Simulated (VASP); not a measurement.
A run of VASP 6.6.1 is set up as follows.

INCAR

```
SYSTEM = SnPtSe2S2
PREC     = Accurate       ! precision mode
ENCUT    = 400            ! plane-wave cutoff, eV
EDIFF    = 1E-6           ! SCF threshold, eV
ISMEAR   = 0              ! smearing method
SIGMA    = 0.04           ! smearing width, eV
LREAL    = .False.        ! projectors in reciprocal space
LASPH    = .True.         ! aspherical terms in the spheres
NELM     = 120            ! most SCF steps
ALGO     = Normal         ! electronic algorithm
ISIF     = 2              ! what is computed and relaxed
LWAVE    = .False.        ! write WAVECAR
LCHARG   = .False.        ! write CHGCAR
LDIPOL   = .True.       
IDIPOL   = 3            
DIPOL    = 0.5 0.5 0.504
GGA      = PE             ! functional
IVDW     = 12             ! dispersion correction
NBANDS   = 33             ! bands
GGA_COMPAT= .False.      
NELMDL   = -8
```

Contents of KPOINTS:

```
Automatic mesh
0
Gamma
  12 12 1
  0 0 0
```

The input POSCAR:

```
SnPtSe2S2
1.0
    3.6856641042      0.0000000000      0.0000000000
   -1.8428320521      3.1918787440      0.0000000000
    0.0000000000      0.0000000000     23.7800000000
S Sn Se Pt
2 1 2 1
Direct
    0.3333333333      0.6666666667      0.3230212571
    0.6666666667      0.3333333333      0.4473379203
    0.0000000000      0.0000000000      0.3850119055
    0.0000000000      0.0000000000      0.5660373095
    0.3333333333      0.6666666667      0.6781496452
    0.6666666667      0.3333333333      0.6218885561
```

Potentials or basis: VASP PAW PBE potentials, release 64 (S, Sn_d, Se, Pt).

Command:

```sh
$ cat potpaw_PBE.64/S/POTCAR potpaw_PBE.64/Sn_d/POTCAR potpaw_PBE.64/Se/POTCAR potpaw_PBE.64/Pt/POTCAR > POTCAR
$ mpirun -np 1 vasp_std > vasp.out
```

(1) Estimate the band gap on the k mesh.

(2) Predict the largest force.

Answers

(1) 0.47 eV (least direct gap 1.54 eV).

(2) 0.006 eV/Å.

Caveat: spin-orbit coupling is left out, which moves the levels of the heavy elements.

Run time: the PBE+D3(BJ) single point behind this (6 atoms in its input) took 2.7 min of wall time on one MPI rank of Intel Xeon 8481C. The host was shared, so the time is rough.
